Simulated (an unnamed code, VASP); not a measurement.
# Two plane-wave programs on ScAlN2

```
CELL_PARAMETERS angstrom
3.38445 0.00000 0.00000
-1.69223 2.93102 0.00000
0.00000 0.00000 11.35593
ATOMIC_POSITIONS crystal
Sc 0.00000 0.00000 0.00000
Sc 0.00000 0.00000 0.50000
Al 0.33333 0.66667 0.25000
Al 0.66667 0.33333 0.75000
N 0.33333 0.66667 0.09714
N 0.66667 0.33333 0.59714
N 0.33333 0.66667 0.40286
N 0.66667 0.33333 0.90286
```

Change from the starting cell: species swapped into the CuAgO2 type (P6_3/mmc, No. 194).

Alike in both runs: functional PBE; k mesh 4 × 4 × 1; occupations gaussian, width 0.15 eV; no spin polarisation.

The unnamed code relaxed the structure, and its values are those at the end. VASP's run is a single point on that final structure, the one shown.

```csv
,VASP,unnamed code
version,VASP 6.6.1,unnamed code
potentials or method,"VASP PAW PBE potentials, release 64 (Sc_sv, Al, N), cutoff 600 eV","scalar-relativistic, plane waves, PAW"
valence electrons in the cell,48,48
```

```tsv
	VASP	unnamed code	unnamed code less VASP
gap on the k mesh at the Fermi level (eV)	none	none	-
pressure (GPa)	0.4	0.1	-0.34
rms of the force components (eV/Å)	0.012	0.002	-0.0101
```

A gap of «none» marks a metal or a gap that the smearing closes.

The k mesh is coarse, so the values compare programs but aren't converged.

Cost of the runs:

- unnamed code: 7.2 s of wall time on 1 thread of an Intel Xeon 6975P-C (Granite Rapids), started by `dft run input.yaml --threads 1 --pin off --max-ram 2560MiB --backend cpu --events-out ev --progress --plain --runs-dir out`.

Each time is that of a single run on a shared host, so it is rough. The unnamed code's time covers its whole relaxation, of 9 steps. The unnamed code was a development build.
